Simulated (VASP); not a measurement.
Set up this calculation in VASP 6.6.1, as the native input.

```yaml
Task: single point
Functional: PBE
Potentials_or_basis: VASP PAW PBE potentials, release 64 (W_sv, S)
Cutoff: 500 eV
k_mesh: 3 × 3 × 3
Occupations: gaussian, width 0.01 eV
Spin: no spin polarisation
Dipole_correction: no
Further_INCAR_settings: ALGO = Normal; EDIFF = 1e-06; NBANDS = 20
```

The structure of WS2 lies in POSCAR:

```
WS2
1.0
    1.5312841100      0.8840879300      5.9345351000
   -1.5312841100      0.8840879300      5.9345351000
    0.0000000000     -1.7681748300      5.9345351000
W S
1 2
Direct
    0.0044212452      0.0044212452      0.0044212452
    0.2477000000      0.2477000000      0.2477000000
    0.4190000000      0.4190000000      0.4190000000
```

One way to write it, as run:

INCAR

```
  PREC = Accurate
  ENCUT = 500
  EDIFF = 1E-6
  ISMEAR = 0
  SIGMA = 0.01
  LREAL = F
  LASPH = T
  NELM = 120
  ALGO = Normal
  ISIF = 2
  LWAVE = F
  LCHARG = F
  GGA = PE
  NBANDS = 20
  GGA_COMPAT = F
```

KPOINTS

```
regular mesh
0
Gamma
  3 3 3
```

Potentials or basis: VASP PAW PBE potentials, release 64 (W_sv, S).

Run with:

```bash
$ cat potpaw_PBE.64/W_sv/POTCAR potpaw_PBE.64/S/POTCAR > POTCAR
$ mpirun -np 1 vasp_std > vasp.out
```

It gave:

```yaml
Pressure: 24.6 GPa
Largest_force: 3.275 eV/Å
Band_gap_on_the_k_mesh: 1.40 eV, indirect (least direct gap 2.13 eV)
```

Caveat: the k points lie up to 0.80 Å⁻¹ apart; spin-orbit coupling is left out, which moves the levels of the heavy elements; forces of over 1 eV/Å act on the atoms, so gaps and moduli don't describe the material at rest.

It took 27 s on 1 thread of AMD EPYC 7R43 64-Core Processor (Zen 3) (shared host), peak memory 0.26 GiB.
